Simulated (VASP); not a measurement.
# NaHgF3 (Pm-3m) in VASP: a series of runs

The runs below take NaHgF3 through single point, with PBE.

All numbers are computed with VASP 6.6.1; they aren't measurements. Logs are shortened: lines on timing, memory, paths and dates and some standing lists are left out, and cuts for length are marked.

**1. The cell of the first run**

Symmetry: Pm-3m, No. 221, cubic system. Conventional cell: a = 4.561 Å, b = 4.561 Å, c = 4.561 Å, α = 90.00°, β = 90.00°, γ = 90.00°. Within 4.2 Å of Na (site symmetry m-3m) lie 12 F at 3.23 Å and 8 Hg at 3.95 Å. Hg (site symmetry m-3m) has 6 F at 2.28 Å within 3.0 Å. Within 3.0 Å of F (site symmetry 4/mmm) lie 2 Hg at 2.28 Å.

**2. Single point, PBE**

Input file INCAR:

```
PREC = Accurate
ENCUT = 1130
EDIFF = 1E-6
ISMEAR = 0
SIGMA = 0.01
LREAL = False
LASPH = True
NELM = 120
ALGO = Normal
ISIF = 2
LWAVE = False
LCHARG = False
GGA = PE
NBANDS = 33
GGA_COMPAT = False
```

Input file KPOINTS:

```
Automatic mesh
0
Gamma
  6 6 6
```

Input file POSCAR:

```
NaHgF3
1.0
    4.5609942471      0.0000000000      0.0000000000
    0.0000000000      4.5609942471      0.0000000000
    0.0000000000      0.0000000000      4.5609942471
Na Hg F
1 1 3
Direct
    0.0000000000      0.0000000000      0.0000000000
    0.5000000000      0.5000000000      0.5000000000
    0.5000000000      0.5000000000      0.0000000000
    0.5000000000      0.0000000000      0.5000000000
    0.0000000000      0.5000000000      0.5000000000
```

Potentials or basis: VASP PAW PBE potentials, release 64 (Na_sv, Hg_sv_GW, F).

Launch:

```console
$ cat potpaw_PBE.64/Na_sv/POTCAR potpaw_PBE.64/Hg_sv_GW/POTCAR potpaw_PBE.64/F/POTCAR > POTCAR
$ mpirun -np 1 vasp_std > vasp.out
```

OUTCAR:

```text
PREC = Accurate
   ENCUT = 1130
   EDIFF = 1E-6
   ISMEAR = 0
   LREAL = False
   LASPH = True
   NELM = 120
   ISIF = 2
   GGA = PE

 ion  position               nearest neighbor table
   1  0.000  0.000  0.000-
   2  0.500  0.500  0.500-   3 2.28   4 2.28   5 2.28   3 2.28   4 2.28   5 2.28
   3  0.500  0.500  0.000-   2 2.28   2 2.28
   4  0.500  0.000  0.500-   2 2.28   2 2.28
   5  0.000  0.500  0.500-   2 2.28   2 2.28

  LATTYP: Found a simple cubic cell.
 ALAT       =     4.5609942471

  Lattice vectors:

 A1 = (   4.5609942471,   0.0000000000,   0.0000000000)
 A2 = (   0.0000000000,   4.5609942471,   0.0000000000)
 A3 = (   0.0000000000,   0.0000000000,   4.5609942471)

Analysis of symmetry for initial positions (statically):
=====================================================================
 Subroutine PRICEL returns:
 Original cell was already a primitive cell.

 Routine SETGRP: Setting up the symmetry group for a
 simple cubic supercell.

 Subroutine GETGRP returns: Found 48 space group operations
 (whereof 48 operations were pure point group operations)
 out of a pool of 48 trial point group operations.

The static configuration has the point symmetry O_h .

Analysis of symmetry for dynamics (positions and initial velocities):
=====================================================================
 Subroutine PRICEL returns:
 Original cell was already a primitive cell.

 Routine SETGRP: Setting up the symmetry group for a
 simple cubic supercell.

 Subroutine GETGRP returns: Found 48 space group operations
 (whereof 48 operations were pure point group operations)
 out of a pool of 48 trial point group operations.

The dynamic configuration has the point symmetry O_h .

 Subroutine INISYM returns: Found 48 space group operations
 (whereof 48 operations are pure point group operations),
 and found     1 'primitive' translations

----------------------------------------------------------------------------------------

                                     Primitive cell

[... 84 lines left out ...]
   ICHARG =      2    charge: 1-file 2-atom 10-const
   ISPIN  =      1    spin polarized calculation?
   LNONCOLLINEAR =      F non collinear calculations
   LSORBIT =      F    spin-orbit coupling
   LASPH  =      T    aspherical Exc in radial PAW
   ENCUT  = 1130.0 eV  83.05 Ry    9.11 a.u.  12.50 12.50 12.50*2*pi/ulx,y,z
   NELM   =    120;   NELMIN=  2; NELMDL= -5     # of ELM steps
   EDIFF  = 0.1E-05   stopping-criterion for ELM
   LREAL  =      F    real-space projection
   EDIFFG = 0.1E-04   stopping-criterion for IOM
   NSW    =      0    number of steps for IOM
   IBRION =     -1    ionic relax: 0-MD 1-quasi-New 2-CG
   NFREE  =      0    steps in history (QN), initial steepest desc. (CG)
   ISIF   =      2    stress and relaxation
   ISYM   =      2    0-nonsym 1-usesym 2-fastsym
   POTIM  = 0.5000    time-step for ionic-motion
   TEBEG  =    0.0;   TEEND  =   0.0 temperature during run
   PSTRESS=    0.0 pullay stress
   NELECT =      50.0000    total number of electrons
   NUPDOWN=      -1.0000    fix difference up-down
   EMIN   =  10.00;   EMAX   =-10.00  energy-range for DOS
   EFERMI =   0.00;   METHOD = LEGACY
   ISMEAR =     0;   SIGMA  =   0.01  broadening in eV -4-tet -1-fermi 0-gaus
   EFERMI_NEDOS =   21; number of points for ismear=-14 and -15
   IALGO  =     38    algorithm
   IMIX   =      4    mixing-type and parameters
     AMIX     =   0.40;   BMIX     =  1.00
     AMIX_MAG =   1.60;   BMIX_MAG =  1.00
  volume/ion in A,a.u.               =      18.98       128.06
  Fermi-wavevector in a.u.,A,eV,Ry     =   1.322326  2.498834 23.790425  1.748547
  Thomas-Fermi vector in A             =   2.452016
   LORBIT       =      0    0 simple, 1 ext, 2 COOP (PROOUT), +10 PAW based schemes
   GGA     = PE    functional components
   LHFCALC =     F    Hartree Fock is set to
   AEXX    =    0.0000 exact exchange contribution
   IVDW    =     0    specifies the selected vdW correction
   LEPSILON=     F    determine dielectric tensor
   LRPA    =     F    only Hartree local field effects (RPA)
 non-spin polarized calculation
 Gauss-broadening in eV      SIGMA  =   0.01
  energy-cutoff  :     1130.00
  volume of cell :       94.88
 maximum number of plane-waves:      8226
   NGX = 25   NGY = 25   NGZ = 25

 number of electron      49.9999988 magnetization

 Free energy of the ion-electron system (eV)
  ---------------------------------------------------
  ext. energy  EPLUGINS =         0.00000000
  ---------------------------------------------------
  free energy    TOTEN  =       -15.73643876 eV

  energy without entropy =      -15.73643876  energy(sigma->0) =      -15.73643876

 E-fermi :  -0.2233     XC(G=0):  -8.1302

 val. band max:       -0.2884264400   @ k =   0.5000   0.5000   0.5000
 cond. band min:       0.0970326183   @ k =   0.0000   0.0000   0.0000
 fundamental gap:      0.3854590583
 Fermi energy:        -0.2232849017

 k-point     1 :       0.0000    0.0000    0.0000
  band No.  band energies     occupation
      1    -112.7130      2.00000
      2     -61.1514      2.00000
      3     -61.1514      2.00000
      4     -61.1514      2.00000
      5     -51.7423      2.00000
      6     -23.6402      2.00000
[... 709 lines left out ...]
     32       8.2652      0.00000
     33       8.2652      0.00000

------------------------ aborting loop because EDIFF is reached ----------------------------------------

  FORCE on cell =-STRESS in cart. coord.  units (eV):
  Direction    XX          YY          ZZ          XY          YZ          ZX
  --------------------------------------------------------------------------------------
  -------------------------------------------------------------------------------------
  Total       -0.0730276     -0.0730276     -0.0730276     -0.0000000      0.0000000     -0.0000000
  in kB       -1.2331596     -1.2331596     -1.2331596     -0.0000000      0.0000000     -0.0000000
  external PRESSURE =      -1.2331596 kB  Pullay stress =       0.0000000 kB

 VOLUME and BASIS-vectors are now :
 -----------------------------------------------------------------------------
  energy-cutoff  :     1130.00
  volume of cell :       94.88
      direct lattice vectors                 reciprocal lattice vectors
     4.560994247  0.000000000  0.000000000     0.219250441  0.000000000  0.000000000
     0.000000000  4.560994247  0.000000000     0.000000000  0.219250441  0.000000000
     0.000000000  0.000000000  4.560994247     0.000000000  0.000000000  0.219250441

 POSITION                                       TOTAL-FORCE (eV/Angst)
 -----------------------------------------------------------------------------------
      0.00000      0.00000      0.00000         0.000000      0.000000      0.000000
      2.28050      2.28050      2.28050         0.000000      0.000000      0.000000
      2.28050      2.28050      0.00000         0.000000      0.000000      0.000000
      2.28050      0.00000      2.28050         0.000000      0.000000      0.000000
      0.00000      2.28050      2.28050         0.000000      0.000000      0.000000
 -----------------------------------------------------------------------------------
    total drift:                                0.000000     -0.000000      0.000000

  FREE ENERGIE OF THE ION-ELECTRON SYSTEM (eV)
  ---------------------------------------------------
  free  energy   TOTEN  =       -15.7364387638 eV

  energy  without entropy=      -15.7364387638  energy(sigma->0) =      -15.73643876
```

OSZICAR:

```text
N       E                     dE             d eps       ncg     rms          rms(c)
DAV:   1     0.104063509472E+04    0.10406E+04   -0.41412E+04  1432   0.282E+03
DAV:   2     0.109760398823E+03   -0.93087E+03   -0.84693E+03  1320   0.745E+02
DAV:   3    -0.126411135795E+02   -0.12240E+03   -0.11932E+03  1819   0.273E+02
DAV:   4    -0.182746536143E+02   -0.56335E+01   -0.55878E+01  1548   0.737E+01
DAV:   5    -0.187021338448E+02   -0.42748E+00   -0.42724E+00  2396   0.176E+01    0.189E+01
DAV:   6    -0.158431157106E+02    0.28590E+01   -0.95470E+00  1746   0.291E+01    0.168E+01
DAV:   7    -0.157872364376E+02    0.55879E-01   -0.64675E-01  1416   0.652E+00    0.112E+01
DAV:   8    -0.157419771536E+02    0.45259E-01   -0.22785E-01  1472   0.504E+00    0.828E-01
DAV:   9    -0.157361900883E+02    0.57871E-02   -0.25827E-02  1967   0.205E+00    0.241E-01
DAV:  10    -0.157363827345E+02   -0.19265E-03   -0.22744E-03  1563   0.526E-01    0.217E-01
DAV:  11    -0.157364396639E+02   -0.56929E-04   -0.60883E-04  1715   0.289E-01    0.182E-01
DAV:  12    -0.157364368416E+02    0.28224E-05   -0.43563E-05  1987   0.747E-02    0.624E-02
DAV:  13    -0.157364384750E+02   -0.16334E-05   -0.95969E-06  1618   0.524E-02    0.420E-03
DAV:  14    -0.157364387638E+02   -0.28876E-06   -0.70473E-07  1102   0.147E-02
   1 F= -.15736439E+02 E0= -.15736439E+02  d E =-.132249E-21
```

stdout:

```text
POSCAR found type information on POSCAR NaHgF
 POSCAR found :  3 types and       5 ions
 scaLAPACK will be used
 LDA part: xc-table for (Slater+PW92), standard interpolation
 POSCAR, INCAR and KPOINTS ok, starting setup
 FFT: planning ... GRIDC
 FFT: planning ... GRID_SOFT
 FFT: planning ... GRID
 WAVECAR not read
 entering main loop
```

Wall time 3.8 min (1 thread of Intel Xeon Platinum 8259CL at 2.50GHz (Skylake/Cascade Lake), shared host); peak memory 0.51 GiB.

What came out:

```
Free energy            : -15.7364 eV
Pressure               : -0.1 GPa
Band gap on the k mesh : 0.39 eV (least direct gap 2.82 eV)
```

Caveat: spin-orbit coupling is left out, which moves the levels of the heavy elements.

**3. Single point, PBE (20.11 Å³/atom)**

This run uses another cell than the first one, of 20.11 Å³/atom.

Input file INCAR:

```
PREC     = Accurate       # precision mode
ENCUT    = 1130           # plane-wave cutoff, eV
EDIFF    = 1E-6           # SCF threshold, eV
ISMEAR   = 0              # smearing method
SIGMA    = 0.01           # smearing width, eV
LREAL    = F              # projectors in reciprocal space
LASPH    = T              # aspherical terms in the spheres
NELM     = 120            # most SCF steps
ALGO     = Normal         # electronic algorithm
ISIF     = 2              # what is computed and relaxed
LWAVE    = F              # write WAVECAR
LCHARG   = F              # write CHGCAR
GGA      = PE             # functional
NBANDS   = 33             # bands
GGA_COMPAT= F
```

KPOINTS is that of step 2.

POSCAR: that of step 2 with these lines changed.

```diff
@@ -2,5 +2,5 @@
 1.0
-    4.5609942471      0.0000000000      0.0000000000
-    0.0000000000      4.5609942471      0.0000000000
-    0.0000000000      0.0000000000      4.5609942471
+    4.6504482173      0.0000000000      0.0000000000
+    0.0000000000      4.6504482173      0.0000000000
+    0.0000000000      0.0000000000      4.6504482173
 Na Hg F
```

Potentials or basis: VASP PAW PBE potentials, release 64 (Na_sv, Hg_sv_GW, F).

Launch:

```console
$ cat potpaw_PBE.64/Na_sv/POTCAR potpaw_PBE.64/Hg_sv_GW/POTCAR potpaw_PBE.64/F/POTCAR > POTCAR
$ mpirun -np 1 vasp_std > vasp.out
```

OUTCAR:

```text
PREC = Accurate
   ENCUT = 1130
   EDIFF = 1E-6
   ISMEAR = 0
   LREAL = F
   LASPH = T
   NELM = 120
   ISIF = 2
   GGA = PE

 ion  position               nearest neighbor table
   1  0.000  0.000  0.000-
   2  0.500  0.500  0.500-   3 2.33   4 2.33   5 2.33   3 2.33   4 2.33   5 2.33
   3  0.500  0.500  0.000-   2 2.33   2 2.33
   4  0.500  0.000  0.500-   2 2.33   2 2.33
   5  0.000  0.500  0.500-   2 2.33   2 2.33

  LATTYP: Found a simple cubic cell.
 ALAT       =     4.6504482173

  Lattice vectors:

 A1 = (   4.6504482173,   0.0000000000,   0.0000000000)
 A2 = (   0.0000000000,   4.6504482173,   0.0000000000)
 A3 = (   0.0000000000,   0.0000000000,   4.6504482173)

Analysis of symmetry for initial positions (statically):
=====================================================================
 Subroutine PRICEL returns:
 Original cell was already a primitive cell.

 Routine SETGRP: Setting up the symmetry group for a
 simple cubic supercell.

 Subroutine GETGRP returns: Found 48 space group operations
 (whereof 48 operations were pure point group operations)
 out of a pool of 48 trial point group operations.

The static configuration has the point symmetry O_h .

Analysis of symmetry for dynamics (positions and initial velocities):
=====================================================================
 Subroutine PRICEL returns:
 Original cell was already a primitive cell.

 Routine SETGRP: Setting up the symmetry group for a
 simple cubic supercell.

 Subroutine GETGRP returns: Found 48 space group operations
 (whereof 48 operations were pure point group operations)
 out of a pool of 48 trial point group operations.

The dynamic configuration has the point symmetry O_h .
[... 115 lines left out ...]
   ISMEAR =     0;   SIGMA  =   0.01  broadening in eV -4-tet -1-fermi 0-gaus
   EFERMI_NEDOS =   21; number of points for ismear=-14 and -15
   IALGO  =     38    algorithm
   IMIX   =      4    mixing-type and parameters
     AMIX     =   0.40;   BMIX     =  1.00
     AMIX_MAG =   1.60;   BMIX_MAG =  1.00
  volume/ion in A,a.u.               =      20.11       135.74
  Fermi-wavevector in a.u.,A,eV,Ry     =   1.296891  2.450768 22.883983  1.681925
  Thomas-Fermi vector in A             =   2.428318
   LORBIT       =      0    0 simple, 1 ext, 2 COOP (PROOUT), +10 PAW based schemes
   GGA     = PE    functional components
   LHFCALC =     F    Hartree Fock is set to
   AEXX    =    0.0000 exact exchange contribution
   IVDW    =     0    specifies the selected vdW correction
   LEPSILON=     F    determine dielectric tensor
   LRPA    =     F    only Hartree local field effects (RPA)
 non-spin polarized calculation
 Gauss-broadening in eV      SIGMA  =   0.01
  energy-cutoff  :     1130.00
  volume of cell :      100.57
 maximum number of plane-waves:      8722
 NGX is ok and might be reduce to    54

 number of electron      49.9999994 magnetization

 Free energy of the ion-electron system (eV)
  ---------------------------------------------------
  ext. energy  EPLUGINS =         0.00000000
  ---------------------------------------------------
  free energy    TOTEN  =       -15.68877282 eV

  energy without entropy =      -15.68877282  energy(sigma->0) =      -15.68877282

 E-fermi :  -0.8336     XC(G=0):  -7.8780

 val. band max:       -0.8957181521   @ k =   0.5000   0.5000   0.5000
 cond. band min:      -0.4360766648   @ k =   0.0000   0.0000   0.0000
 fundamental gap:      0.4596414874
 Fermi energy:        -0.8336300428

 k-point     1 :       0.0000    0.0000    0.0000
  band No.  band energies     occupation
      1    -113.2023      2.00000
      2     -61.6305      2.00000
      3     -61.6305      2.00000
      4     -61.6305      2.00000
      5     -52.1415      2.00000
      6     -24.0389      2.00000
[... 709 lines left out ...]
     32       7.7226      0.00000
     33       7.7226      0.00000

------------------------ aborting loop because EDIFF is reached ----------------------------------------

  FORCE on cell =-STRESS in cart. coord.  units (eV):
  Direction    XX          YY          ZZ          XY          YZ          ZX
  --------------------------------------------------------------------------------------
  -------------------------------------------------------------------------------------
  Total       -1.6975532     -1.6975532     -1.6975532     -0.0000000      0.0000000     -0.0000000
  in kB      -27.0426688    -27.0426688    -27.0426688     -0.0000000      0.0000000     -0.0000000
  external PRESSURE =     -27.0426688 kB  Pullay stress =       0.0000000 kB

 VOLUME and BASIS-vectors are now :
 -----------------------------------------------------------------------------
  energy-cutoff  :     1130.00
  volume of cell :      100.57
      direct lattice vectors                 reciprocal lattice vectors
     4.650448217  0.000000000  0.000000000     0.215033036  0.000000000  0.000000000
     0.000000000  4.650448217  0.000000000     0.000000000  0.215033036  0.000000000
     0.000000000  0.000000000  4.650448217     0.000000000  0.000000000  0.215033036

 POSITION                                       TOTAL-FORCE (eV/Angst)
 -----------------------------------------------------------------------------------
      0.00000      0.00000      0.00000         0.000000      0.000000      0.000000
      2.32522      2.32522      2.32522         0.000000      0.000000      0.000000
      2.32522      2.32522      0.00000         0.000000      0.000000      0.000000
      2.32522      0.00000      2.32522         0.000000      0.000000      0.000000
      0.00000      2.32522      2.32522         0.000000      0.000000      0.000000
 -----------------------------------------------------------------------------------
    total drift:                                0.000000      0.000000      0.000000

  FREE ENERGIE OF THE ION-ELECTRON SYSTEM (eV)
  ---------------------------------------------------
  free  energy   TOTEN  =       -15.6887728210 eV

  energy  without entropy=      -15.6887728210  energy(sigma->0) =      -15.68877282
```

Run time: 6.6 min. Hardware: 1 thread of Intel Xeon Platinum 8259CL at 2.50GHz (Skylake/Cascade Lake), shared host; peak memory 0.55 GiB.

What came out:

```yaml
Free_energy: -15.6888 eV
Pressure: -2.7 GPa
Band_gap_on_the_k_mesh: 0.46 eV (least direct gap 2.48 eV)
```

Levels at points of the mesh, in eV from the valence-band top:
| k point | band 21 | band 22 | band 23 | band 24 | band 25 | band 26 | band 27 | band 28 | band 29 | band 30 |
| --- | --- | --- | --- | --- | --- | --- | --- | --- | --- | --- |
| (0.00, 0.00, 0.00) | -2.06 | -2.06 | -2.02 | -2.02 | -2.02 | 0.46 | 5.09 | 9.56 | 9.56 | 9.56 |
| (0.50, 0.00, 0.00) | -2.04 | -2.04 | -1.97 | -1.74 | -1.74 | 2.92 | 4.81 | 7.90 | 10.44 | 10.44 |
| (0.50, 0.50, 0.00) | -1.88 | -1.74 | -1.74 | -1.72 | 0.00 | 4.28 | 6.12 | 6.58 | 6.58 | 10.50 |
| (0.50, 0.50, 0.50) | -1.72 | -1.72 | -1.72 | 0.00 | 0.00 | 5.39 | 6.30 | 7.68 | 7.68 | 7.68 |

Caveat: spin-orbit coupling is left out, which moves the levels of the heavy elements. A k mesh can miss the band edges.
